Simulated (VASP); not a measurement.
# Bi2Se3 (R-3m) in VASP: single point with LDA

Aim: the single point of Bi2Se3 with LDA.

All numbers are computed with VASP 6.6.1; they aren't measurements. Logs are shortened: lines on timing, memory, paths and dates and some standing lists are left out, and cuts for length are marked.

### 1 The cell of the first run

It takes space group R-3m (No. 166, trigonal). Conventional cell: a = 4.143 Å, b = 4.143 Å, c = 28.636 Å, α = 90.00°, β = 90.00°, γ = 120.00°. Bi (site symmetry 3m) has 6 Se at 2.85 to 3.07 Å within 3.8 Å. Se (site symmetry -3m) has 6 Bi at 3.07 Å and 12 Se at 4.14 to 4.23 Å within 4.3 Å. Se (site symmetry 3m) has 3 Bi at 2.85 Å and 3 Se at 3.52 Å within 3.8 Å.

### 2 Single point, LDA

INCAR reads:

```
ALGO = Normal
EDIFF = 1E-6
ENCUT = 500
GGA = CA
GGA_COMPAT = F
ISIF = 2
ISMEAR = 0
LASPH = T
LCHARG = T
LELF = T
LREAL = F
LVHAR = T
LWAVE = F
NBANDS = 32
NELM = 120
PREC = Accurate
SIGMA = 0.01
```

KPOINTS reads:

```
k-points
0
Gamma
  4 4 4
```

POSCAR reads:

```
Bi2Se3
1.0
    2.0715000000      1.1959810800      9.5453333300
   -2.0715000000      1.1959810800      9.5453333300
    0.0000000000     -2.3919621700      9.5453333300
Bi Se
2 3
Direct
    0.4008000000      0.4008000000      0.4008000000
    0.5992000000      0.5992000000      0.5992000000
    0.0000000000      0.0000000000      0.0000000000
    0.2117000000      0.2117000000      0.2117000000
    0.7883000000      0.7883000000      0.7883000000
```

Potentials or basis: VASP PAW LDA potentials, release 64 (Bi_d, Se).

Launch:

```sh
$ cat potpaw_LDA.64/Bi_d/POTCAR potpaw_LDA.64/Se/POTCAR > POTCAR
$ mpirun -np 1 vasp_std > vasp.out
```

OUTCAR:

```text
EDIFF = 1E-6
   ENCUT = 500
   GGA = CA
   ISIF = 2
   ISMEAR = 0
   LASPH = T
   LREAL = F
   NELM = 120
   PREC = Accurate

 ion  position               nearest neighbor table
   1  0.401  0.401  0.401-   5 2.85   5 2.85   5 2.85   3 3.07   3 3.07   3 3.07
   2  0.599  0.599  0.599-   4 2.85   4 2.85   4 2.85   3 3.07   3 3.07   3 3.07
   3  0.000  0.000  0.000-   2 3.07   2 3.07   1 3.07   1 3.07   2 3.07   1 3.07
   4  0.212  0.212  0.212-   2 2.85   2 2.85   2 2.85
   5  0.788  0.788  0.788-   1 2.85   1 2.85   1 2.85

  LATTYP: Found a trigonal (rhomboedric) cell.
 ALAT       =     9.8404710952
 COS(alpha) =     0.9113725832

  Lattice vectors:

 A1 = (   2.0715000000,   1.1959810800,   9.5453333300)
 A2 = (  -2.0715000000,   1.1959810800,   9.5453333300)
 A3 = (   0.0000000000,  -2.3919621700,   9.5453333300)

Analysis of symmetry for initial positions (statically):
=====================================================================
 Subroutine PRICEL returns:
 Original cell was already a primitive cell.

 Routine SETGRP: Setting up the symmetry group for a
 trigonal (rhombohedral) supercell.

 Subroutine GETGRP returns: Found 12 space group operations
 (whereof 12 operations were pure point group operations)
 out of a pool of 12 trial point group operations.

The static configuration has the point symmetry D_3d.

Analysis of symmetry for dynamics (positions and initial velocities):
=====================================================================
 Subroutine PRICEL returns:
 Original cell was already a primitive cell.

 Routine SETGRP: Setting up the symmetry group for a
 trigonal (rhombohedral) supercell.

 Subroutine GETGRP returns: Found 12 space group operations
 (whereof 12 operations were pure point group operations)
 out of a pool of 12 trial point group operations.

The dynamic configuration has the point symmetry D_3d.

 Subroutine INISYM returns: Found 12 space group operations
 (whereof 12 operations are pure point group operations),
 and found     1 'primitive' translations

----------------------------------------------------------------------------------------

                                     Primitive cell

  volume of cell :     141.8899

  direct lattice vectors                    reciprocal lattice vectors
     2.071500000  1.195981080  9.545333330     0.241370987  0.139355604  0.034921078
    -2.071500000  1.195981080  9.545333330    -0.241370987  0.139355604  0.034921078
     0.000000000 -2.391962170  9.545333330     0.000000000 -0.278711209  0.034921078

  length of vectors
     9.840471095  9.840471095  9.840471097     0.280890405  0.280890405  0.280890405

  position of ions in fractional coordinates (direct lattice)
     0.400800000  0.400800000  0.400800000
     0.599200000  0.599200000  0.599200000
     0.000000000  0.000000000  0.000000000
     0.211700000  0.211700000  0.211700000
     0.788300000  0.788300000  0.788300000

  ion indices of the primitive-cell ions
   primitive index   ion index
                 1           1
                 2           2
                 3           3
                 4           4
                 5           5

----------------------------------------------------------------------------------------

 KPOINTS: k-points

Automatic generation of k-mesh.
 Grid dimensions read from file:
 generate k-points for:    4    4    4

 Generating k-lattice:

  Cartesian coordinates                     Fractional coordinates (reciprocal lattice)
     0.060342747  0.034838901  0.008730270     0.250000000  0.000000000  0.000000000
    -0.060342747  0.034838901  0.008730270     0.000000000  0.250000000  0.000000000
     0.000000000 -0.069677802  0.008730270     0.000000000  0.000000000  0.250000000

  Length of vectors
     0.070222601  0.070222601  0.070222601

  Shift w.r.t. Gamma in fractional coordinates (k-lattice)
     0.000000000  0.000000000  0.000000000

 Subroutine IBZKPT returns following result:
 ===========================================

 Found     13 irreducible k-points:

 Following reciprocal coordinates:
            Coordinates               Weight
  0.000000  0.000000  0.000000      1.000000
  0.250000  0.000000  0.000000      6.000000
  0.500000  0.000000  0.000000      3.000000
  0.250000  0.250000  0.000000      6.000000
  0.500000  0.250000  0.000000     12.000000
 -0.250000  0.250000  0.000000      6.000000
  0.500000  0.500000  0.000000      3.000000
  0.250000  0.250000  0.250000      2.000000
  0.500000  0.250000  0.250000      6.000000
 -0.250000  0.250000  0.250000      6.000000
  0.500000  0.500000  0.250000      6.000000
 -0.250000  0.500000  0.250000      6.000000
  0.500000  0.500000  0.500000      1.000000
   k-points           NKPTS =     13   k-points in BZ     NKDIM =     13   number of bands    NBANDS=     32
   number of dos      NEDOS =    301   number of ions     NIONS =      5
   total plane-waves  NPLWV = 373248
   dimension x,y,z NGX =    72 NGY =   72 NGZ =   72
   dimension x,y,z NGXF=   144 NGYF=  144 NGZF=  144
   ions per type =               2   3
   NGX,Y,Z   is equivalent  to a cutoff of  12.16, 12.16, 12.16 a.u.
   NGXF,Y,Z  is equivalent  to a cutoff of  24.33, 24.33, 24.33 a.u.
 SYSTEM =  unknown system
   PREC   = accura    normal or accurate (medium, high low for compatibility)
   ISTART =      0    job   : 0-new  1-cont  2-samecut
   ICHARG =      2    charge: 1-file 2-atom 10-const
   ISPIN  =      1    spin polarized calculation?
   LNONCOLLINEAR =      F non collinear calculations
   LSORBIT =      F    spin-orbit coupling
   LASPH  =      T    aspherical Exc in radial PAW
   ENCUT  =  500.0 eV  36.75 Ry    6.06 a.u.  17.94 17.94 17.94*2*pi/ulx,y,z
   NELM   =    120;   NELMIN=  2; NELMDL= -5     # of ELM steps
   EDIFF  = 0.1E-05   stopping-criterion for ELM
   LREAL  =      F    real-space projection
   EDIFFG = 0.1E-04   stopping-criterion for IOM
   NSW    =      0    number of steps for IOM
   IBRION =     -1    ionic relax: 0-MD 1-quasi-New 2-CG
   NFREE  =      0    steps in history (QN), initial steepest desc. (CG)
   ISIF   =      2    stress and relaxation
   ISYM   =      2    0-nonsym 1-usesym 2-fastsym
   POTIM  = 0.5000    time-step for ionic-motion
   TEBEG  =    0.0;   TEEND  =   0.0 temperature during run
   PSTRESS=    0.0 pullay stress
   NELECT =      48.0000    total number of electrons
   NUPDOWN=      -1.0000    fix difference up-down
   EMIN   =  10.00;   EMAX   =-10.00  energy-range for DOS
   EFERMI =   0.00;   METHOD = LEGACY
   ISMEAR =     0;   SIGMA  =   0.01  broadening in eV -4-tet -1-fermi 0-gaus
   EFERMI_NEDOS =   21; number of points for ismear=-14 and -15
   IALGO  =     38    algorithm
   IMIX   =      4    mixing-type and parameters
     AMIX     =   0.40;   BMIX     =  1.00
     AMIX_MAG =   1.60;   BMIX_MAG =  1.00
  volume/ion in A,a.u.               =      28.38       191.50
  Fermi-wavevector in a.u.,A,eV,Ry     =   1.140700  2.155610 17.703848  1.301196
  Thomas-Fermi vector in A             =   2.277401
   LORBIT       =      0    0 simple, 1 ext, 2 COOP (PROOUT), +10 PAW based schemes
   GGA     = CA    functional components
   LHFCALC =     F    Hartree Fock is set to
   AEXX    =    0.0000 exact exchange contribution
   IVDW    =     0    specifies the selected vdW correction
   LEPSILON=     F    determine dielectric tensor
   LRPA    =     F    only Hartree local field effects (RPA)
 non-spin polarized calculation
 Gauss-broadening in eV      SIGMA  =   0.01
  energy-cutoff  :      500.00
  volume of cell :      141.89
 maximum number of plane-waves:      3626
   NGX = 35   NGY = 35   NGZ = 35

 number of electron      48.0000005 magnetization

 Free energy of the ion-electron system (eV)
  ---------------------------------------------------
  ext. energy  EPLUGINS =         0.00000000
  ---------------------------------------------------
  free energy    TOTEN  =       -23.41471513 eV

  energy without entropy =      -23.41471513  energy(sigma->0) =      -23.41471513

 E-fermi :   4.8954     XC(G=0):  -9.7998

 val. band max:        4.8429568923   @ k =   0.0000   0.0000   0.0000
 cond. band min:       4.9484322765   @ k =   0.0000   0.0000   0.0000
 fundamental gap:      0.1054753842
 Fermi energy:         4.8953836194

 k-point     1 :       0.0000    0.0000    0.0000
  band No.  band energies     occupation
      1     -18.2077      2.00000
      2     -18.2077      2.00000
      3     -18.2058      2.00000
      4     -18.2058      2.00000
      5     -18.1901      2.00000
      6     -18.1876      2.00000
[... 24 lines left out ...]
     31      10.6197      0.00000
     32      11.7950      0.00000

 k-point     2 :       0.2500    0.0000    0.0000
  band No.  band energies     occupation
      1     -18.2167      2.00000
      2     -18.2132      2.00000
      3     -18.1967      2.00000
      4     -18.1948      2.00000
      5     -18.1898      2.00000
      6     -18.1859      2.00000
[... 24 lines left out ...]
     31       9.3605      0.00000
     32      10.9822      0.00000

 k-point     3 :       0.5000    0.0000    0.0000
  band No.  band energies     occupation
      1     -18.2278      2.00000
      2     -18.2224      2.00000
      3     -18.1957      2.00000
      4     -18.1928      2.00000
      5     -18.1911      2.00000
      6     -18.1887      2.00000
[... 24 lines left out ...]
     31       9.0391      0.00000
     32      10.8763      0.00000

 k-point     4 :       0.2500    0.2500    0.0000
  band No.  band energies     occupation
      1     -18.2167      2.00000
      2     -18.2132      2.00000
      3     -18.1967      2.00000
      4     -18.1948      2.00000
      5     -18.1898      2.00000
      6     -18.1860      2.00000
[... 24 lines left out ...]
     31       9.4226      0.00000
     32      10.9476      0.00000

 k-point     5 :       0.5000    0.2500    0.0000
  band No.  band energies     occupation
      1     -18.2171      2.00000
      2     -18.2145      2.00000
      3     -18.1999      2.00000
      4     -18.1952      2.00000
      5     -18.1876      2.00000
      6     -18.1875      2.00000
[... 24 lines left out ...]
     31      10.2517      0.00000
     32      10.7291      0.00000

 k-point     6 :      -0.2500    0.2500    0.0000
  band No.  band energies     occupation
      1     -18.2171      2.00000
      2     -18.2145      2.00000
      3     -18.1999      2.00000
      4     -18.1952      2.00000
      5     -18.1876      2.00000
      6     -18.1875      2.00000
[... 24 lines left out ...]
     31      10.2854      0.00000
     32      10.4494      0.00000

 k-point     7 :       0.5000    0.5000    0.0000
  band No.  band energies     occupation
      1     -18.2276      2.00000
      2     -18.2225      2.00000
      3     -18.1956      2.00000
      4     -18.1929      2.00000
      5     -18.1912      2.00000
      6     -18.1887      2.00000
[... 24 lines left out ...]
     31      10.0570      0.00000
     32      11.6080      0.00000

 k-point     8 :       0.2500    0.2500    0.2500
  band No.  band energies     occupation
      1     -18.2077      2.00000
      2     -18.2077      2.00000
      3     -18.2058      2.00000
      4     -18.2058      2.00000
      5     -18.1901      2.00000
      6     -18.1877      2.00000
[... 24 lines left out ...]
     31      10.6139      0.00000
     32      11.4391      0.00000

 k-point     9 :       0.5000    0.2500    0.2500
  band No.  band energies     occupation
      1     -18.2167      2.00000
      2     -18.2133      2.00000
      3     -18.1967      2.00000
      4     -18.1948      2.00000
      5     -18.1899      2.00000
      6     -18.1859      2.00000
[... 24 lines left out ...]
     31       9.5594      0.00000
     32      11.0831      0.00000

 k-point    10 :      -0.2500    0.2500    0.2500
  band No.  band energies     occupation
      1     -18.2277      2.00000
      2     -18.2225      2.00000
      3     -18.1956      2.00000
      4     -18.1929      2.00000
      5     -18.1911      2.00000
      6     -18.1887      2.00000
[... 24 lines left out ...]
     31       9.6580      0.00000
     32      11.0296      0.00000

 k-point    11 :       0.5000    0.5000    0.2500
  band No.  band energies     occupation
      1     -18.2166      2.00000
      2     -18.2133      2.00000
      3     -18.1967      2.00000
      4     -18.1948      2.00000
      5     -18.1898      2.00000
      6     -18.1860      2.00000
[... 24 lines left out ...]
     31       9.6791      0.00000
     32      10.9302      0.00000

 k-point    12 :      -0.2500    0.5000    0.2500
  band No.  band energies     occupation
      1     -18.2170      2.00000
      2     -18.2146      2.00000
      3     -18.2000      2.00000
      4     -18.1951      2.00000
      5     -18.1876      2.00000
      6     -18.1875      2.00000
[... 24 lines left out ...]
     31      10.4233      0.00000
     32      10.5358      0.00000

 k-point    13 :       0.5000    0.5000    0.5000
  band No.  band energies     occupation
      1     -18.2077      2.00000
      2     -18.2077      2.00000
      3     -18.2058      2.00000
      4     -18.2058      2.00000
      5     -18.1900      2.00000
      6     -18.1878      2.00000
[... 24 lines left out ...]
     31      10.5741      0.00000
     32      11.4875      0.00000

------------------------ aborting loop because EDIFF is reached ----------------------------------------

  FORCE on cell =-STRESS in cart. coord.  units (eV):
  Direction    XX          YY          ZZ          XY          YZ          ZX
  --------------------------------------------------------------------------------------
  -------------------------------------------------------------------------------------
  Total       -1.4986038     -1.4986038     -1.7642859      0.0000000      0.0000000      0.0000000
  in kB      -16.9217710    -16.9217711    -19.9217714      0.0000000      0.0000000      0.0000000
  external PRESSURE =     -17.9217712 kB  Pullay stress =       0.0000000 kB

 VOLUME and BASIS-vectors are now :
 -----------------------------------------------------------------------------
  energy-cutoff  :      500.00
  volume of cell :      141.89
      direct lattice vectors                 reciprocal lattice vectors
     2.071500000  1.195981080  9.545333330     0.241370987  0.139355604  0.034921078
    -2.071500000  1.195981080  9.545333330    -0.241370987  0.139355604  0.034921078
     0.000000000 -2.391962170  9.545333330     0.000000000 -0.278711209  0.034921078

 POSITION                                       TOTAL-FORCE (eV/Angst)
 -----------------------------------------------------------------------------------
      0.00000     -0.00000     11.47731         0.000000      0.000000     -0.166342
      0.00000     -0.00000     17.15869         0.000000     -0.000000      0.166342
      0.00000      0.00000      0.00000         0.000000      0.000000      0.000000
      0.00000     -0.00000      6.06224         0.000000      0.000000     -0.008539
      0.00000     -0.00000     22.57376         0.000000     -0.000000      0.008539
 -----------------------------------------------------------------------------------
    total drift:                                0.000000      0.000000      0.000000

  FREE ENERGIE OF THE ION-ELECTRON SYSTEM (eV)
  ---------------------------------------------------
  free  energy   TOTEN  =       -23.4147151266 eV

  energy  without entropy=      -23.4147151266  energy(sigma->0) =      -23.41471513
```

Run time: 4.1 min. Hardware: 1 thread of Intel Xeon (Emerald Rapids), shared host; peak memory 0.48 GiB.

What came out:

| Property | Result |
| --- | --- |
| Free energy | -23.4147 eV |
| Pressure | -1.8 GPa |
| Largest force | 0.166 eV/Å |
| Band gap on the k mesh | 0.11 eV |

Forces on the atoms (eV/Å):
```
Bi   0.000  0.000 -0.166
Bi   0.000  0.000  0.166
Se   0.000  0.000  0.000
Se   0.000  0.000 -0.009
Se   0.000  0.000  0.009
```

Stress tensor (GPa, compression positive):
```
-1.69  0.00  0.00
 0.00 -1.69  0.00
 0.00  0.00 -1.99
```

Caveat: the k points lie up to 0.44 Å⁻¹ apart; spin-orbit coupling is left out, which moves the levels of the heavy elements. A k mesh can miss the band edges.
